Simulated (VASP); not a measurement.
# Ni (Fm-3m) in VASP: further runs

Runs on Ni. Level: PBE. Tasks: single point.

Everything below comes from runs of VASP 6.6.1. Logs are shortened: lines on timing, memory, paths and dates and some standing lists are left out, and cuts for length are marked.

## (1) The cell of the first run

The structure is cubic, space group Fm-3m (No. 225). Conventional cell: a = 3.514 Å, b = 3.514 Å, c = 3.514 Å, α = 90.00°, β = 90.00°, γ = 90.00°. Ni (site symmetry m-3m) has 12 Ni at 2.49 Å within 3.3 Å.

## (2) Single point, PBE

Contents of INCAR:

```
  PREC = Accurate
  ENCUT = 520
  EDIFF = 1E-7
  ISMEAR = 1
  SIGMA = 0.3
  LREAL = False
  LASPH = True
  NELM = 80
  ALGO = Normal
  ISIF = 2
  LWAVE = False
  LCHARG = False
  GGA = PE
  NBANDS = 11
```

Contents of KPOINTS:

```
regular mesh
0
Gamma
  15 15 15
```

Contents of POSCAR:

```
Ni
1.0
    0.0000000000      1.7572466680      1.7572466680
    1.7572466680      0.0000000000      1.7572466680
    1.7572466680      1.7572466680      0.0000000000
Ni
1
Direct
    0.0000000000      0.0000000000      0.0000000000
```

Potentials or basis: VASP PAW PBE potentials, release 64 (Ni).

On the command line:

```
$ cat potpaw_PBE.64/Ni/POTCAR > POTCAR
$ mpirun -np 1 vasp_std > vasp.out
```

OUTCAR:

```text
PREC = Accurate
   ENCUT = 520
   EDIFF = 1E-7
   ISMEAR = 1
   LREAL = False
   LASPH = True
   NELM = 80
   ISIF = 2
   GGA = PE

 ion  position               nearest neighbor table
   1  0.000  0.000  0.000-

  LATTYP: Found a face centered cubic cell.
 ALAT       =     3.5144933360

  Lattice vectors:

 A1 = (   0.0000000000,   1.7572466680,   1.7572466680)
 A2 = (   1.7572466680,   0.0000000000,   1.7572466680)
 A3 = (   1.7572466680,   1.7572466680,   0.0000000000)

Analysis of symmetry for initial positions (statically):
=====================================================================
 Subroutine PRICEL returns:
 Original cell was already a primitive cell.

 Routine SETGRP: Setting up the symmetry group for a
 face centered cubic supercell.

 Subroutine GETGRP returns: Found 48 space group operations
 (whereof 48 operations were pure point group operations)
 out of a pool of 48 trial point group operations.

The static configuration has the point symmetry O_h .

Analysis of symmetry for dynamics (positions and initial velocities):
=====================================================================
 Subroutine PRICEL returns:
 Original cell was already a primitive cell.

 Routine SETGRP: Setting up the symmetry group for a
 face centered cubic supercell.

 Subroutine GETGRP returns: Found 48 space group operations
 (whereof 48 operations were pure point group operations)
 out of a pool of 48 trial point group operations.

The dynamic configuration has the point symmetry O_h .

 Subroutine INISYM returns: Found 48 space group operations
 (whereof 48 operations are pure point group operations),
 and found     1 'primitive' translations

----------------------------------------------------------------------------------------

                                     Primitive cell

  volume of cell :      10.8525

  direct lattice vectors                    reciprocal lattice vectors
     0.000000000  1.757246668  1.757246668    -0.284536035  0.284536035  0.284536035
     1.757246668  0.000000000  1.757246668     0.284536035 -0.284536035  0.284536035
     1.757246668  1.757246668  0.000000000     0.284536035  0.284536035 -0.284536035

  length of vectors
     2.485122070  2.485122070  2.485122070     0.492830870  0.492830870  0.492830870

  position of ions in fractional coordinates (direct lattice)
     0.000000000  0.000000000  0.000000000

  ion indices of the primitive-cell ions
   primitive index   ion index
                 1           1

----------------------------------------------------------------------------------------

 KPOINTS: regular mesh

Automatic generation of k-mesh.
 Grid dimensions read from file:
 generate k-points for:   15   15   15

 Generating k-lattice:

  Cartesian coordinates                     Fractional coordinates (reciprocal lattice)
    -0.018969069  0.018969069  0.018969069     0.066666667  0.000000000  0.000000000
     0.018969069 -0.018969069  0.018969069     0.000000000  0.066666667  0.000000000
     0.018969069  0.018969069 -0.018969069     0.000000000  0.000000000  0.066666667

  Length of vectors
     0.032855391  0.032855391  0.032855391

  Shift w.r.t. Gamma in fractional coordinates (k-lattice)
     0.000000000  0.000000000  0.000000000

 Subroutine IBZKPT returns following result:
 ===========================================

 Found    120 irreducible k-points:

 Following reciprocal coordinates:
            Coordinates               Weight
  0.000000  0.000000  0.000000      1.000000
  0.066667  0.000000  0.000000      8.000000
  0.133333  0.000000  0.000000      8.000000
  0.200000  0.000000  0.000000      8.000000
  0.266667  0.000000  0.000000      8.000000
  0.333333  0.000000  0.000000      8.000000
[... 16 lines left out ...]
  0.133333  0.133333  0.000000      6.000000
  0.200000  0.133333  0.000000     24.000000
 [... further k-points ...]
   k-points           NKPTS =    120   k-points in BZ     NKDIM =    120   number of bands    NBANDS=     11
   number of dos      NEDOS =    301   number of ions     NIONS =      1
   total plane-waves  NPLWV =   5832
   dimension x,y,z NGX =    18 NGY =   18 NGZ =   18
   dimension x,y,z NGXF=    36 NGYF=   36 NGZF=   36
   ions per type =               1
   NGX,Y,Z   is equivalent  to a cutoff of  12.04, 12.04, 12.04 a.u.
   NGXF,Y,Z  is equivalent  to a cutoff of  24.08, 24.08, 24.08 a.u.
 SYSTEM =  unknown system
   PREC   = accura    normal or accurate (medium, high low for compatibility)
   ISTART =      0    job   : 0-new  1-cont  2-samecut
   ICHARG =      2    charge: 1-file 2-atom 10-const
   ISPIN  =      1    spin polarized calculation?
   LNONCOLLINEAR =      F non collinear calculations
   LSORBIT =      F    spin-orbit coupling
   LASPH  =      T    aspherical Exc in radial PAW
   ENCUT  =  520.0 eV  38.22 Ry    6.18 a.u.   4.62  4.62  4.62*2*pi/ulx,y,z
   NELM   =     80;   NELMIN=  2; NELMDL= -5     # of ELM steps
   EDIFF  = 0.1E-06   stopping-criterion for ELM
   LREAL  =      F    real-space projection
   EDIFFG = 0.1E-05   stopping-criterion for IOM
   NSW    =      0    number of steps for IOM
   IBRION =     -1    ionic relax: 0-MD 1-quasi-New 2-CG
   NFREE  =      0    steps in history (QN), initial steepest desc. (CG)
   ISIF   =      2    stress and relaxation
   ISYM   =      2    0-nonsym 1-usesym 2-fastsym
   POTIM  = 0.5000    time-step for ionic-motion
   TEBEG  =    0.0;   TEEND  =   0.0 temperature during run
   PSTRESS=    0.0 pullay stress
   NELECT =      10.0000    total number of electrons
   NUPDOWN=      -1.0000    fix difference up-down
   EMIN   =  10.00;   EMAX   =-10.00  energy-range for DOS
   EFERMI =   0.00;   METHOD = LEGACY
   ISMEAR =     1;   SIGMA  =   0.30  broadening in eV -4-tet -1-fermi 0-gaus
   EFERMI_NEDOS =   21; number of points for ismear=-14 and -15
   IALGO  =     38    algorithm
   IMIX   =      4    mixing-type and parameters
     AMIX     =   0.40;   BMIX     =  1.00
     AMIX_MAG =   1.60;   BMIX_MAG =  1.00
  volume/ion in A,a.u.               =      10.85        73.24
  Fermi-wavevector in a.u.,A,eV,Ry     =   1.593060  3.010447 34.529407  2.537840
  Thomas-Fermi vector in A             =   2.691349
   LORBIT       =      0    0 simple, 1 ext, 2 COOP (PROOUT), +10 PAW based schemes
   GGA     = PE    functional components
   LHFCALC =     F    Hartree Fock is set to
   AEXX    =    0.0000 exact exchange contribution
   IVDW    =     0    specifies the selected vdW correction
   LEPSILON=     F    determine dielectric tensor
   LRPA    =     F    only Hartree local field effects (RPA)
 non-spin polarized calculation
 Methfessel and Paxton  Order N= 1 SIGMA  =   0.30
  energy-cutoff  :      520.00
  volume of cell :       10.85
 maximum number of plane-waves:       303
   NGX =  9   NGY =  9   NGZ =  9

 number of electron      10.0000013 magnetization

 Free energy of the ion-electron system (eV)
  ---------------------------------------------------
  ext. energy  EPLUGINS =         0.00000000
  ---------------------------------------------------
  free energy    TOTEN  =        -5.42465953 eV

  energy without entropy =       -5.40468751  energy(sigma->0) =       -5.41800219

 E-fermi :   9.2322     XC(G=0): -13.2685

 val. band max:        9.2295407594   @ k =   0.4667   0.1333   0.0000
 cond. band min:       9.2334584033   @ k =  -0.4667   0.2667   0.0000
 fundamental gap:      0.0039176439
 Fermi energy:         9.2322043445

 k-point     1 :       0.0000    0.0000    0.0000
  band No.  band energies     occupation
      1       0.3667      2.00000
      2       7.3708      2.00000
      3       7.3708      2.00000
      4       7.3708      2.00000
      5       8.4709      2.00195
      6       8.4709      2.00195
      7      33.0755      0.00000
      8      37.0284      0.00000
      9      37.0284      0.00000
     10      37.0284      0.00000
     11      40.0407      0.00000

 k-point     2 :       0.0667    0.0000    0.0000
  band No.  band energies     occupation
      1       0.5409      2.00000
      2       7.3231      2.00000
      3       7.4102      2.00000
      4       7.4102      2.00000
      5       8.4541      2.00151
      6       8.4541      2.00151
      7      32.5018      0.00000
      8      35.1072      0.00000
      9      36.6413      0.00000
     10      36.6413      0.00000
     11      40.6205      0.00000

 k-point     3 :       0.1333    0.0000    0.0000
  band No.  band energies     occupation
      1       1.0530      2.00000
      2       7.1987      2.00000
      3       7.5048      2.00000
      4       7.5048      2.00000
      5       8.4267      2.00097
      6       8.4267      2.00097
      7      29.8543      0.00000
      8      34.0708      0.00000
      9      35.9436      0.00000
     10      35.9436      0.00000
     11      41.1091      0.00000

 k-point     4 :       0.2000    0.0000    0.0000
  band No.  band energies     occupation
      1       1.8648      2.00000
      2       7.0545      2.00000
      3       7.5793      2.00000
      4       7.5793      2.00000
      5       8.4604      2.00166
      6       8.4604      2.00166
      7      26.4507      0.00000
      8      33.6145      0.00000
      9      35.3086      0.00000
     10      35.3086      0.00000
     11      41.1778      0.00000
[... 239 lines left out ...]
 k-point    22 :      -0.0667    0.0667    0.0000
  band No.  band energies     occupation
      1       0.8278      2.00000
      2       7.2374      2.00000
      3       7.4679      2.00000
      4       7.4845      2.00000
      5       8.3732      2.00039
      6       8.4908      2.00263
      7      31.5853      0.00000
      8      33.1612      0.00000
      9      35.7459      0.00000
     10      37.6841      0.00000
     11      40.1408      0.00000

 k-point    23 :       0.1333    0.1333    0.0000
  band No.  band energies     occupation
      1       1.2779      2.00000
      2       7.0434      2.00000
      3       7.6308      2.00000
      4       7.6308      2.00000
      5       8.1806      2.00001
      6       8.5877      2.00961
      7      31.7286      0.00000
      8      32.8688      0.00000
      9      32.8688      0.00000
     10      34.0163      0.00000
     11      40.7255      0.00000

 k-point    24 :       0.2000    0.1333    0.0000
  band No.  band energies     occupation
      1       1.8734      2.00000
      2       6.8814      2.00000
      3       7.7198      2.00000
      4       7.7570      2.00000
      5       8.1226      2.00000
      6       8.6521      2.01969
      7      29.1698      0.00000
      8      31.7550      0.00000
      9      32.1367      0.00000
     10      34.4293      0.00000
     11      38.9838      0.00000

 [... further k-points ...]
[... 5 lines left out ...]
  --------------------------------------------------------------------------------------
  -------------------------------------------------------------------------------------
  Total       -0.0354536     -0.0354536     -0.0354536      0.0000000      0.0000000      0.0000000
  in kB       -5.2341063     -5.2341063     -5.2341063      0.0000000      0.0000000      0.0000000
  external PRESSURE =      -5.2341063 kB  Pullay stress =       0.0000000 kB

 VOLUME and BASIS-vectors are now :
 -----------------------------------------------------------------------------
  energy-cutoff  :      520.00
  volume of cell :       10.85
      direct lattice vectors                 reciprocal lattice vectors
     0.000000000  1.757246668  1.757246668    -0.284536035  0.284536035  0.284536035
     1.757246668  0.000000000  1.757246668     0.284536035 -0.284536035  0.284536035
     1.757246668  1.757246668  0.000000000     0.284536035  0.284536035 -0.284536035

 POSITION                                       TOTAL-FORCE (eV/Angst)
 -----------------------------------------------------------------------------------
      0.00000      0.00000      0.00000        -0.000000     -0.000000      0.000000
 -----------------------------------------------------------------------------------
    total drift:                                0.000000     -0.000000      0.000000

  FREE ENERGIE OF THE ION-ELECTRON SYSTEM (eV)
  ---------------------------------------------------
  free  energy   TOTEN  =        -5.4246595302 eV

  energy  without entropy=       -5.4046875148  energy(sigma->0) =       -5.41800219
```

Wall time 18 s (1 thread of AMD EPYC 7R13, shared host); peak memory 0.13 GiB.

What came out:

- Free energy: -5.4247 eV
- Pressure: -0.5 GPa
- Band gap on the k mesh: zero (band 5 reaches 9.38 eV, above the bottom of band 6 at 8.43 eV)

Caveat: the run has no spin polarisation. Spin polarisation is off, so any magnetic state and its effect on volume and gap are missing.

## (3) Single point, PBE

INCAR: that of step 2 with these lines changed.

```diff
@@ -4,3 +4,3 @@
   ISMEAR = 1
-  SIGMA = 0.3
+  SIGMA = 1.0
   LREAL = False
```

Contents of KPOINTS:

```
Automatic mesh
0
Gamma
  15 15 15
```

POSCAR is that of step 2.

Potentials or basis: VASP PAW PBE potentials, release 64 (Ni).

On the command line:

```
$ cat potpaw_PBE.64/Ni/POTCAR > POTCAR
$ mpirun -np 1 vasp_std > vasp.out
```

OUTCAR:

```text
PREC = Accurate
   ENCUT = 520
   EDIFF = 1E-7
   ISMEAR = 1
   LREAL = False
   LASPH = True
   NELM = 80
   ISIF = 2
   GGA = PE

 ion  position               nearest neighbor table
   1  0.000  0.000  0.000-

  LATTYP: Found a face centered cubic cell.
 ALAT       =     3.5144933360

  Lattice vectors:

 A1 = (   0.0000000000,   1.7572466680,   1.7572466680)
 A2 = (   1.7572466680,   0.0000000000,   1.7572466680)
 A3 = (   1.7572466680,   1.7572466680,   0.0000000000)

Analysis of symmetry for initial positions (statically):
=====================================================================
 Subroutine PRICEL returns:
 Original cell was already a primitive cell.

 Routine SETGRP: Setting up the symmetry group for a
 face centered cubic supercell.

 Subroutine GETGRP returns: Found 48 space group operations
 (whereof 48 operations were pure point group operations)
 out of a pool of 48 trial point group operations.

The static configuration has the point symmetry O_h .

Analysis of symmetry for dynamics (positions and initial velocities):
=====================================================================
 Subroutine PRICEL returns:
 Original cell was already a primitive cell.

 Routine SETGRP: Setting up the symmetry group for a
 face centered cubic supercell.

 Subroutine GETGRP returns: Found 48 space group operations
 (whereof 48 operations were pure point group operations)
 out of a pool of 48 trial point group operations.

The dynamic configuration has the point symmetry O_h .

 Subroutine INISYM returns: Found 48 space group operations
 (whereof 48 operations are pure point group operations),
 and found     1 'primitive' translations

----------------------------------------------------------------------------------------

                                     Primitive cell

  volume of cell :      10.8525

  direct lattice vectors                    reciprocal lattice vectors
[... 104 lines left out ...]
     AMIX     =   0.40;   BMIX     =  1.00
     AMIX_MAG =   1.60;   BMIX_MAG =  1.00
  volume/ion in A,a.u.               =      10.85        73.24
  Fermi-wavevector in a.u.,A,eV,Ry     =   1.593060  3.010447 34.529407  2.537840
  Thomas-Fermi vector in A             =   2.691349
   LORBIT       =      0    0 simple, 1 ext, 2 COOP (PROOUT), +10 PAW based schemes
   GGA     = PE    functional components
   LHFCALC =     F    Hartree Fock is set to
   AEXX    =    0.0000 exact exchange contribution
   IVDW    =     0    specifies the selected vdW correction
   LEPSILON=     F    determine dielectric tensor
   LRPA    =     F    only Hartree local field effects (RPA)
 non-spin polarized calculation
 Methfessel and Paxton  Order N= 1 SIGMA  =   1.00
  energy-cutoff  :      520.00
  volume of cell :       10.85
 maximum number of plane-waves:       303
   NGX =  9   NGY =  9   NGZ =  9

 number of electron      10.0000013 magnetization

 Free energy of the ion-electron system (eV)
  ---------------------------------------------------
  ext. energy  EPLUGINS =         0.00000000
  ---------------------------------------------------
  free energy    TOTEN  =        -5.47940562 eV

  energy without entropy =       -5.41237651  energy(sigma->0) =       -5.45706258

 E-fermi :   9.3159     XC(G=0): -13.2716

 val. band max:        9.2939287405   @ k =  -0.4667   0.4000   0.0000
 cond. band min:       9.3369739340   @ k =  -0.3333   0.4667   0.1333
 fundamental gap:      0.0430451935
 Fermi energy:         9.3158557041

 k-point     1 :       0.0000    0.0000    0.0000
  band No.  band energies     occupation
      1       0.3659      2.00000
      2       7.3482      2.01773
      3       7.3482      2.01773
      4       7.3482      2.01773
      5       8.4422      2.01315
      6       8.4422      2.01315
      7      33.0796      0.00000
      8      37.0265      0.00000
      9      37.0265      0.00000
     10      37.0265      0.00000
     11      40.0348      0.00000
[... 309 lines left out ...]
 k-point    24 :       0.2000    0.1333    0.0000
  band No.  band energies     occupation
      1       1.8724      2.00000
      2       6.8602      2.00282
      3       7.6961      2.04431
      4       7.7338      2.04779
      5       8.0959      2.07091
      6       8.6231      1.91461
      7      29.1655     -0.00000
      8      31.7503      0.00000
      9      32.1348      0.00000
     10      34.4266      0.00000
     11      38.9778      0.00000

 [... further k-points ...]
[... 5 lines left out ...]
  --------------------------------------------------------------------------------------
  -------------------------------------------------------------------------------------
  Total       -0.0495225     -0.0495225     -0.0495225      0.0000000     -0.0000000     -0.0000000
  in kB       -7.3111359     -7.3111359     -7.3111359      0.0000000     -0.0000000     -0.0000000
  external PRESSURE =      -7.3111359 kB  Pullay stress =       0.0000000 kB

 VOLUME and BASIS-vectors are now :
 -----------------------------------------------------------------------------
  energy-cutoff  :      520.00
  volume of cell :       10.85
      direct lattice vectors                 reciprocal lattice vectors
     0.000000000  1.757246668  1.757246668    -0.284536035  0.284536035  0.284536035
     1.757246668  0.000000000  1.757246668     0.284536035 -0.284536035  0.284536035
     1.757246668  1.757246668  0.000000000     0.284536035  0.284536035 -0.284536035

 POSITION                                       TOTAL-FORCE (eV/Angst)
 -----------------------------------------------------------------------------------
      0.00000      0.00000      0.00000         0.000000      0.000000      0.000000
 -----------------------------------------------------------------------------------
    total drift:                                0.000000     -0.000000     -0.000000

  FREE ENERGIE OF THE ION-ELECTRON SYSTEM (eV)
  ---------------------------------------------------
  free  energy   TOTEN  =        -5.4794056235 eV

  energy  without entropy=       -5.4123765068  energy(sigma->0) =       -5.45706258
```

stdout:

```text
POSCAR found type information on POSCAR Ni
 POSCAR found :  1 types and       1 ions
 scaLAPACK will be used
 LDA part: xc-table for (Slater+PW92), standard interpolation
 POSCAR, INCAR and KPOINTS ok, starting setup
 FFT: planning ... GRIDC
 FFT: planning ... GRID_SOFT
 FFT: planning ... GRID
 WAVECAR not read
 entering main loop
```

Wall time 21 s (1 thread of AMD EPYC 7R13, shared host); peak memory 0.13 GiB.

What came out:

```yaml
Free_energy: -5.4794 eV
Pressure: -0.7 GPa
Band_gap_on_the_k_mesh: zero (band 5 reaches 9.35 eV, above the bottom of band 6 at 8.40 eV)
```

Caveat: the run has no spin polarisation. Spin polarisation is off, so any magnetic state and its effect on volume and gap are missing.

[end of part 1 of 2]
